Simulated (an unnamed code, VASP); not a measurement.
## Two plane-wave programs on CsSnBr3

```
Cs Sn Br
1.0
     5.76277    0.00000    0.00000
     0.00000    5.76277    0.00000
     0.00000    0.00000    5.76277
Cs Sn Br
1 1 3
Cartesian
  0.0000 0.0000 0.0000
  2.8814 2.8814 2.8814
  2.8814 0.0000 2.8814
  2.8814 2.8814 0.0000
  0.0000 2.8814 2.8814
```

Alike in both runs: task single point; functional PBEsol; k mesh 6 × 6 × 6; occupations gaussian, width 0.02 eV; no spin polarisation.

|  | VASP | unnamed code |
| --- | --- | --- |
| version | VASP 6.6.1 | unnamed code |
| potentials or method | VASP PAW PBE potentials, release 64 (Cs_sv, Sn_d, Br) | scalar-relativistic, plane waves, PAW |
| plane-wave cutoff (eV) | 500 | 420 |
| valence electrons in the cell | 44 | 44 |

```csv
,VASP,unnamed code,unnamed code less VASP
gap on the k mesh at the Fermi level (eV),0.21,0.21,+0.005
least direct gap on the mesh (eV),0.21,0.21,+0.005
pressure (GPa),0.0,0.0,0.00
```

VASP's potentials were made for PBE, not for PBEsol. The functional is the same, so the differences come from potentials, cutoffs and numerics.

Neither program's run includes spin-orbit coupling.

How long it took:

- unnamed code: 23 s of wall time on 2 threads of an Intel Xeon at 2.5 GHz (Skylake/Cascade Lake), started by `dft run input.yaml --threads 2 --pin off --max-ram 5120MiB --backend cpu --events-out ev --progress --plain --runs-dir out`.

Each time is that of a single run on a host shared with other jobs, which can slow it. A run may also have computed things that aren't shown. The unnamed code was a development build. These times show the scale of the cost.
